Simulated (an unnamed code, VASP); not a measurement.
W: VASP beside the unnamed code

```
CELL_PARAMETERS angstrom
0.00000 2.77607 2.77607
2.77607 0.00000 2.77607
2.77607 2.77607 0.00000
ATOMIC_POSITIONS crystal
W 0.12500 0.12500 0.12500
W 0.87500 0.87500 0.87500
```

Alike in both runs: task relaxation of cell and atoms; functional BLYP; k mesh 10 × 10 × 10; occupations fermi-dirac, width 0.1 eV; no spin polarisation.

```csv
,VASP,unnamed code
version,VASP 6.6.1,unnamed code
potentials or method,"VASP PAW PBE potentials, release 64 (W_sv), cutoff 600 eV","plane waves (420 eV) with PAW, scalar-relativistic"
valence electrons in the cell,28,28
```

|  | VASP | unnamed code | unnamed code less VASP |
| --- | --- | --- | --- |
| relaxed volume (Å³/atom) | 26.05 | 25.87 | -0.185 |
| relaxed cell length with the largest relative difference (Å) | 4.192 | 4.182 | -0.0100 |

VASP's potentials were made for PBE, not for BLYP.

Spin-orbit coupling is off throughout. Noted on VASP's run: the volume moved by over 15 %.

How long it took:

- unnamed code: 10 s of wall time on 2 threads of an Arm Neoverse N1.

Each time is that of a single run on a shared host, so it is rough. The unnamed code's time covers its whole relaxation, of 6 steps. The unnamed code was a development build. These times show the scale of the cost.
